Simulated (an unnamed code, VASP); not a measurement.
## Two plane-wave programs on Li2O

```
Li O
1.0
     0.00000    2.30645    2.30645
     2.30645    0.00000    2.30645
     2.30645    2.30645    0.00000
Li O
2 1
Direct
  0.25000 0.25000 0.25000
  0.75000 0.75000 0.75000
  0.00000 0.00000 0.00000
```

Alike in both runs: task single point; functional PBE; k mesh 8 × 8 × 8; occupations gaussian, width 0.02 eV; no spin polarisation.

|  | VASP | unnamed code |
| --- | --- | --- |
| version | VASP 6.6.1 | unnamed code |
| potentials or method | VASP PAW PBE potentials, release 64 (Li_sv, O), cutoff 750 eV | scalar-relativistic, plane waves, PAW |
| valence electrons in the cell | 12 | 12 |

```tsv
	VASP	unnamed code	unnamed code less VASP
gap on the k mesh at the Fermi level (eV)	4.99	5.00	+0.013
least direct gap on the mesh (eV)	5.30	5.30	0.000
pressure (GPa)	0.4	0.7	+0.33
```

The functional is the same, so the differences come from potentials, cutoffs and numerics.
